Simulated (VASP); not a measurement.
Ni:

```
Ni
1.0
     2.49176    0.00000    0.00000
    -1.24588    2.15792    0.00000
     0.00000    0.00000    8.13807
Ni
4
Cartesian
  0.0000 0.0000 0.0000
  0.0000 0.0000 4.0690
  0.0000 1.4386 2.0345
  1.2459 0.7193 6.1036
```

This isn't the form of Ni at room conditions, which is fcc.

- Program: VASP 6.6.1
- Task: relaxation of cell and atoms
- Functional: LDA
- Potentials or basis: VASP PAW LDA potentials, release 64 (Ni)
- Cutoff: 540 eV
- k mesh: 14 × 14 × 4
- Occupations: fermi-dirac, width 0.1 eV
- Spin: no spin polarisation

At the start: pressure -17.8 GPa; volume 10.94 Å³/atom.

**Question.** How do energy, volume and symmetry change on relaxing?

**Answer.** Over 5 steps the energy falls by 55.9 meV/atom and the volume is 10.02 Å³/atom (-8.4 %); space group P6_3/mmc (No. 194, to 0.1 Å) before and after.

Step by step:
| step | energy change (eV) | largest force (eV/Å) | pressure (GPa) | volume (Å³) |
| --- | --- | --- | --- | --- |
| 1 | 0.0000 | 0.0000 | -17.84 | 43.76 |
| 2 | 0.0804 | 0.0000 | 29.78 | 36.49 |
| 3 | -0.2235 | 0.0000 | -0.41 | 40.14 |
| 4 | -0.2236 | 0.0000 | 0.02 | 40.07 |
| 5 | -0.2237 | 0.0000 | 0.02 | 40.07 |

Final structure:
```yaml
crystal:
  lattice:
    - [2.41761, 0.00000, 0.00000]
    - [-1.20881, 2.09371, 0.00000]
    - [0.00000, 0.00000, 7.91671]
  atoms:
    - { symbol: Ni, position: [0.00000, 0.00000, 0.00000] }
    - { symbol: Ni, position: [0.00000, 0.00000, 0.50000] }
    - { symbol: Ni, position: [0.33333, 0.66667, 0.25000] }
    - { symbol: Ni, position: [0.66667, 0.33333, 0.75000] }
```

Caveat: the highest band is partly filled, so the run has too few bands; the run has no spin polarisation.

Run time: the LDA cell relaxation behind this (4 atoms in its input) took 58 s of wall time on 4 MPI ranks of Intel Xeon 6975P-C (Granite Rapids). Launch command: `mpirun -np 4 vasp_std > vasp.out`. The host was shared, so the time is rough.
